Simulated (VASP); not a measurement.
# Ga7As6Au10 (an interface model) in VASP: single point with PBEsol

Aim: the single point of Ga7As6Au10 (an interface model) with PBEsol.

All numbers are computed with VASP 6.6.1; they aren't measurements. Logs are shortened: lines on timing, memory, paths and dates and some standing lists are left out, and cuts for length are marked.

## Step 1: The cell of the first run

The cell holds layers of an interface, 23 atoms: a = 3.997 Å, b = 3.997 Å, c = 29.294 Å, α = 90.00°, β = 90.00°, γ = 90.00°.

## Step 2: Single point, PBEsol

Input file INCAR:

```
SYSTEM = Ga7As6Au10
ALGO     = Normal         ! electronic algorithm
EDIFF    = 1E-6           ! SCF threshold, eV
ENCUT    = 400            ! plane-wave cutoff, eV
GGA      = PS             ! functional
GGA_COMPAT= .False.      
ISIF     = 2              ! what is computed and relaxed
ISMEAR   = 0              ! smearing method
LASPH    = .True.         ! aspherical terms in the spheres
LCHARG   = .False.        ! write CHGCAR
LREAL    = .False.        ! projectors in reciprocal space
LWAVE    = .False.        ! write WAVECAR
NBANDS   = 132            ! bands
NELM     = 120            ! most SCF steps
PREC     = Accurate       ! precision mode
SIGMA    = 0.1            ! smearing width, eV
```

Input file KPOINTS:

```
k-points
0
Gamma
  8 8 1
  0 0 0
```

Input file POSCAR:

```
Ga7As6Au10
1.0
    3.9972746340      0.0000000000      0.0000000000
    0.0000000000      3.9972746340      0.0000000000
    0.0000000000      0.0000000000     29.2944364156
Ga As Au
7 6 10
Direct
    0.0000000000      0.0000000000      0.0003703933
    0.5000000000      0.5000000000      0.0995824041
    0.0000000000      0.0000000000      0.1962277147
    0.5000000000      0.5000000000      0.2929369192
    0.0000000000      0.0000000000      0.3896461237
    0.5000000000      0.5000000000      0.4862914343
    0.0000000000      0.0000000000      0.5855034451
    0.5000000000      0.0000000000      0.0509979179
    0.0000000000      0.5000000000      0.1479168856
    0.5000000000      0.0000000000      0.2445792899
    0.0000000000      0.5000000000      0.3412945485
    0.5000000000      0.0000000000      0.4379569528
    0.0000000000      0.5000000000      0.5348759204
    0.5000000000      0.0000000000      0.6419300805
    0.0000000000      0.5000000000      0.6497297534
    0.0000000000      0.0000000000      0.7202464682
    0.5000000000      0.5000000000      0.7210849163
    0.5000000000      0.0000000000      0.7929626756
    0.0000000000      0.5000000000      0.7929111628
    0.0000000000      0.0000000000      0.8656273702
    0.5000000000      0.5000000000      0.8647889221
    0.5000000000      0.0000000000      0.9361440849
    0.0000000000      0.5000000000      0.9439437579
```

Potentials or basis: VASP PAW PBE potentials, release 64 (Ga_d, As, Au).

Launch:

```sh
cat potpaw_PBE.64/Ga_d/POTCAR potpaw_PBE.64/As/POTCAR potpaw_PBE.64/Au/POTCAR > POTCAR
mpirun -np 1 vasp_std > vasp.out
```

OUTCAR:

```text
SYSTEM = Ga7As6Au10
   EDIFF = 1E-6
   ENCUT = 400
   GGA = PS
   ISIF = 2
   ISMEAR = 0
   LASPH = .True.
   LREAL = .False.
   NELM = 120
   PREC = Accurate

 ion  position               nearest neighbor table
   1  0.000  0.000  0.000-   8 2.49   8 2.49  23 2.59  23 2.59  22 2.74  22 2.74
   2  0.500  0.500  0.100-   9 2.45   9 2.45   8 2.45   8 2.45
   3  0.000  0.000  0.196-   9 2.45   9 2.45  10 2.45  10 2.45
   4  0.500  0.500  0.293-  10 2.45  11 2.45  10 2.45  11 2.45
   5  0.000  0.000  0.390-  12 2.45  12 2.45  11 2.45  11 2.45
   6  0.500  0.500  0.486-  12 2.45  12 2.45  13 2.45  13 2.45
   7  0.000  0.000  0.586-  13 2.49  13 2.49  14 2.59  14 2.59  15 2.74  15 2.74
   8  0.500  0.000  0.051-   2 2.45   2 2.45   1 2.49   1 2.49
   9  0.000  0.500  0.148-   3 2.45   3 2.45   2 2.45   2 2.45
  10  0.500  0.000  0.245-   3 2.45   3 2.45   4 2.45   4 2.45
  11  0.000  0.500  0.341-   5 2.45   5 2.45   4 2.45   4 2.45
  12  0.500  0.000  0.438-   5 2.45   5 2.45   6 2.45   6 2.45
  13  0.000  0.500  0.535-   6 2.45   6 2.45   7 2.49   7 2.49
  14  0.500  0.000  0.642-   7 2.59   7 2.59  15 2.84  15 2.84  15 2.84  15 2.84  16 3.04  16 3.04
                            17 3.06  17 3.06
  15  0.000  0.500  0.650-   7 2.74   7 2.74  14 2.84  14 2.84  14 2.84  14 2.84  16 2.87  16 2.87
                            17 2.89  17 2.89
  16  0.000  0.000  0.720-  17 2.83  17 2.83  17 2.83  17 2.83  15 2.87  15 2.87  19 2.92  19 2.92
                            18 2.92  18 2.92  14 3.04  14 3.04
  17  0.500  0.500  0.721-  16 2.83  16 2.83  16 2.83  16 2.83  15 2.89  15 2.89  19 2.90  19 2.90
                            18 2.90  18 2.90  14 3.06  14 3.06
  18  0.500  0.000  0.793-  19 2.83  19 2.83  19 2.83  19 2.83  21 2.90  21 2.90  17 2.90  17 2.90
                            20 2.92  20 2.92  16 2.92  16 2.92
  19  0.000  0.500  0.793-  18 2.83  18 2.83  18 2.83  18 2.83  17 2.90  17 2.90  21 2.90  21 2.90
                            16 2.92  16 2.92  20 2.92  20 2.92
  20  0.000  0.000  0.866-  21 2.83  21 2.83  21 2.83  21 2.83  22 2.87  22 2.87  18 2.92  18 2.92
                            19 2.92  19 2.92  23 3.04  23 3.04
  21  0.500  0.500  0.865-  20 2.83  20 2.83  20 2.83  20 2.83  22 2.89  22 2.89  18 2.90  18 2.90
                            19 2.90  19 2.90  23 3.06  23 3.06
  22  0.500  0.000  0.936-   1 2.74   1 2.74  23 2.84  23 2.84  23 2.84  23 2.84  20 2.87  20 2.87
                            21 2.89  21 2.89
  23  0.000  0.500  0.944-   1 2.59   1 2.59  22 2.84  22 2.84  22 2.84  22 2.84  20 3.04  20 3.04
                            21 3.06  21 3.06

  LATTYP: Found a simple tetragonal cell.
 ALAT       =     3.9972746340
 C/A-ratio  =     7.3286023848

  Lattice vectors:

 A1 = (   3.9972746340,   0.0000000000,   0.0000000000)
 A2 = (   0.0000000000,   3.9972746340,   0.0000000000)
 A3 = (   0.0000000000,   0.0000000000,  29.2944364156)

Analysis of symmetry for initial positions (statically):
=====================================================================
 Subroutine PRICEL returns:
 Original cell was already a primitive cell.

 Routine SETGRP: Setting up the symmetry group for a
 simple tetragonal supercell.

 Subroutine GETGRP returns: Found  8 space group operations
 (whereof  4 operations were pure point group operations)
 out of a pool of 16 trial point group operations.

The static configuration has the point symmetry C_2v.
 The point group associated with its full space group is D_2d.

Analysis of symmetry for dynamics (positions and initial velocities):
=====================================================================
 Subroutine PRICEL returns:
 Original cell was already a primitive cell.

 Routine SETGRP: Setting up the symmetry group for a
 simple tetragonal supercell.

 Subroutine GETGRP returns: Found  8 space group operations
 (whereof  4 operations were pure point group operations)
 out of a pool of 16 trial point group operations.

The dynamic configuration has the point symmetry C_2v.
 The point group associated with its full space group is D_2d.

 Subroutine INISYM returns: Found  8 space group operations
 (whereof  4 operations are pure point group operations),
 and found     1 'primitive' translations

----------------------------------------------------------------------------------------

                                     Primitive cell

  volume of cell :     468.0725
[... 71 lines left out ...]
     0.031271306  0.000000000  0.000000000     0.125000000  0.000000000  0.000000000
     0.000000000  0.031271306  0.000000000     0.000000000  0.125000000  0.000000000
     0.000000000  0.000000000  0.034136175     0.000000000  0.000000000  1.000000000

  Length of vectors
     0.031271306  0.031271306  0.034136175

  Shift w.r.t. Gamma in fractional coordinates (k-lattice)
     0.000000000  0.000000000  0.000000000

 Subroutine IBZKPT returns following result:
 ===========================================

 Found     15 irreducible k-points:

 Following reciprocal coordinates:
            Coordinates               Weight
  0.000000  0.000000  0.000000      1.000000
  0.125000  0.000000  0.000000      4.000000
  0.250000  0.000000  0.000000      4.000000
  0.375000  0.000000  0.000000      4.000000
  0.500000  0.000000  0.000000      2.000000
  0.125000  0.125000  0.000000      4.000000
  0.250000  0.125000  0.000000      8.000000
  0.375000  0.125000  0.000000      8.000000
  0.500000  0.125000  0.000000      4.000000
  0.250000  0.250000  0.000000      4.000000
  0.375000  0.250000  0.000000      8.000000
  0.500000  0.250000  0.000000      4.000000
  0.375000  0.375000  0.000000      4.000000
  0.500000  0.375000  0.000000      4.000000
  0.500000  0.500000  0.000000      1.000000
   k-points           NKPTS =     15   k-points in BZ     NKDIM =     15   number of bands    NBANDS=    132
   number of dos      NEDOS =    301   number of ions     NIONS =     23
   total plane-waves  NPLWV = 150528
   dimension x,y,z NGX =    28 NGY =   28 NGZ =  192
   dimension x,y,z NGXF=    56 NGYF=   56 NGZF=  384
   ions per type =               7   6  10
   NGX,Y,Z   is equivalent  to a cutoff of  11.65, 11.65, 10.90 a.u.
   NGXF,Y,Z  is equivalent  to a cutoff of  23.29, 23.29, 21.79 a.u.
 SYSTEM =  Ga7As6Au10
   PREC   = accura    normal or accurate (medium, high low for compatibility)
   ISTART =      0    job   : 0-new  1-cont  2-samecut
   ICHARG =      2    charge: 1-file 2-atom 10-const
   ISPIN  =      1    spin polarized calculation?
   LNONCOLLINEAR =      F non collinear calculations
   LSORBIT =      F    spin-orbit coupling
   LASPH  =      T    aspherical Exc in radial PAW
   ENCUT  =  400.0 eV  29.40 Ry    5.42 a.u.   6.52  6.52 47.77*2*pi/ulx,y,z
   NELM   =    120;   NELMIN=  2; NELMDL= -5     # of ELM steps
   EDIFF  = 0.1E-05   stopping-criterion for ELM
   LREAL  =      F    real-space projection
   EDIFFG = 0.1E-04   stopping-criterion for IOM
   NSW    =      0    number of steps for IOM
   IBRION =     -1    ionic relax: 0-MD 1-quasi-New 2-CG
   NFREE  =      0    steps in history (QN), initial steepest desc. (CG)
   ISIF   =      2    stress and relaxation
   ISYM   =      2    0-nonsym 1-usesym 2-fastsym
   POTIM  = 0.5000    time-step for ionic-motion
   TEBEG  =    0.0;   TEEND  =   0.0 temperature during run
   PSTRESS=    0.0 pullay stress
   NELECT =     231.0000    total number of electrons
   NUPDOWN=      -1.0000    fix difference up-down
   EMIN   =  10.00;   EMAX   =-10.00  energy-range for DOS
   EFERMI =   0.00;   METHOD = LEGACY
   ISMEAR =     0;   SIGMA  =   0.10  broadening in eV -4-tet -1-fermi 0-gaus
   EFERMI_NEDOS =   21; number of points for ismear=-14 and -15
   IALGO  =     38    algorithm
   IMIX   =      4    mixing-type and parameters
     AMIX     =   0.40;   BMIX     =  1.00
     AMIX_MAG =   1.60;   BMIX_MAG =  1.00
  volume/ion in A,a.u.               =      20.35       137.34
  Fermi-wavevector in a.u.,A,eV,Ry     =   1.293722  2.444781 22.772313  1.673718
  Thomas-Fermi vector in A             =   2.425350
   LORBIT       =      0    0 simple, 1 ext, 2 COOP (PROOUT), +10 PAW based schemes
   GGA     = PS    functional components
   LHFCALC =     F    Hartree Fock is set to
   AEXX    =    0.0000 exact exchange contribution
   IVDW    =     0    specifies the selected vdW correction
   LEPSILON=     F    determine dielectric tensor
   LRPA    =     F    only Hartree local field effects (RPA)
 non-spin polarized calculation
 Gauss-broadening in eV      SIGMA  =   0.10
  energy-cutoff  :      400.00
  volume of cell :      468.07
 maximum number of plane-waves:      8559
 NGX is ok and might be reduce to    28
   NGX = 13   NGY = 13   NGZ = 95

 number of electron     231.0000071 magnetization

 Free energy of the ion-electron system (eV)
  ---------------------------------------------------
  ext. energy  EPLUGINS =         0.00000000
  ---------------------------------------------------
  free energy    TOTEN  =       -96.65265267 eV

  energy without entropy =      -96.62305656  energy(sigma->0) =      -96.63785461

 E-fermi :   5.8576     XC(G=0): -10.8847

 val. band max:        5.8559598368   @ k =   0.5000   0.1250   0.0000
 cond. band min:       5.8905018428   @ k =   0.5000   0.5000   0.0000
 fundamental gap:      0.0345420059
 Fermi energy:         5.8576211742

 k-point     1 :       0.0000    0.0000    0.0000
  band No.  band energies     occupation
      1      -9.2682      2.00000
      2      -9.2406      2.00000
      3      -9.2100      2.00000
      4      -9.1852      2.00000
      5      -9.1729      2.00000
      6      -9.1591      2.00000
[... 1939 lines left out ...]
    126       7.6807      0.00000
    127       7.6807      0.00000
 [bands above 127 left out]

------------------------ aborting loop because EDIFF is reached ----------------------------------------

  FORCE on cell =-STRESS in cart. coord.  units (eV):
  Direction    XX          YY          ZZ          XY          YZ          ZX
  --------------------------------------------------------------------------------------
  -------------------------------------------------------------------------------------
  Total       -2.3333163     -2.3333163     -0.4508410      0.0000000      0.0000000      0.0000000
  in kB       -7.9867681     -7.9867681     -1.5431954      0.0000000      0.0000000      0.0000000
  external PRESSURE =      -5.8389105 kB  Pullay stress =       0.0000000 kB

 VOLUME and BASIS-vectors are now :
 -----------------------------------------------------------------------------
  energy-cutoff  :      400.00
  volume of cell :      468.07
      direct lattice vectors                 reciprocal lattice vectors
     3.997274634  0.000000000  0.000000000     0.250170452  0.000000000  0.000000000
     0.000000000  3.997274634  0.000000000     0.000000000  0.250170452  0.000000000
     0.000000000  0.000000000 29.294436416     0.000000000  0.000000000  0.034136175

 POSITION                                       TOTAL-FORCE (eV/Angst)
 -----------------------------------------------------------------------------------
      0.00000      0.00000      0.01085         0.000000      0.000000     -0.014069
      1.99864      1.99864      2.91721         0.000000      0.000000      0.000591
      0.00000      0.00000      5.74838         0.000000      0.000000     -0.000150
      1.99864      1.99864      8.58142         0.000000      0.000000     -0.000000
      0.00000      0.00000     11.41446         0.000000      0.000000      0.000150
      1.99864      1.99864     14.24563         0.000000      0.000000     -0.000591
[... 15 lines left out ...]
      1.99864      0.00000     27.42381         0.000000      0.000000     -0.015789
      0.00000      1.99864     27.65230         0.000000      0.000000     -0.006626
 -----------------------------------------------------------------------------------
    total drift:                                0.000000      0.000000     -0.000079

  FREE ENERGIE OF THE ION-ELECTRON SYSTEM (eV)
  ---------------------------------------------------
  free  energy   TOTEN  =       -96.6526526688 eV

  energy  without entropy=      -96.6230565583  energy(sigma->0) =      -96.63785461
```

Wall time 31 min (1 thread of Intel Xeon Platinum 8259CL at 2.50GHz (Skylake/Cascade Lake), shared host); peak memory 0.66 GiB.

What came out:

```
Free energy            : -96.6527 eV
Pressure               : -0.6 GPa
Largest force          : 0.016 eV/Å
Band gap on the k mesh : zero (an odd number of electrons rules out a gap without spin polarisation)
```

Forces in eV/Å, atoms in the order of the input:
```
Ga   0.000  0.000 -0.014
Ga   0.000  0.000  0.001
Ga   0.000  0.000  0.000
Ga   0.000  0.000  0.000
Ga   0.000  0.000  0.000
Ga   0.000  0.000 -0.001
Ga   0.000  0.000  0.014
As   0.000  0.000 -0.003
As   0.000  0.000  0.001
As   0.000  0.000  0.000
As   0.000  0.000  0.000
As   0.000  0.000 -0.001
As   0.000  0.000  0.003
Au   0.000  0.000  0.007
Au   0.000  0.000  0.016
Au   0.000  0.000  0.001
Au   0.000  0.000  0.000
Au   0.000  0.000 -0.002
Au   0.000  0.000  0.002
Au   0.000  0.000 -0.001
Au   0.000  0.000  0.000
Au   0.000  0.000 -0.016
Au   0.000  0.000 -0.007
```

Caveat: the PAW data sets were made with another functional, which shifts forces and pressure a little; spin-orbit coupling is left out, which moves the levels of the heavy elements.

The gap in the log of VASP goes by the Fermi energy; the results here count the filled bands.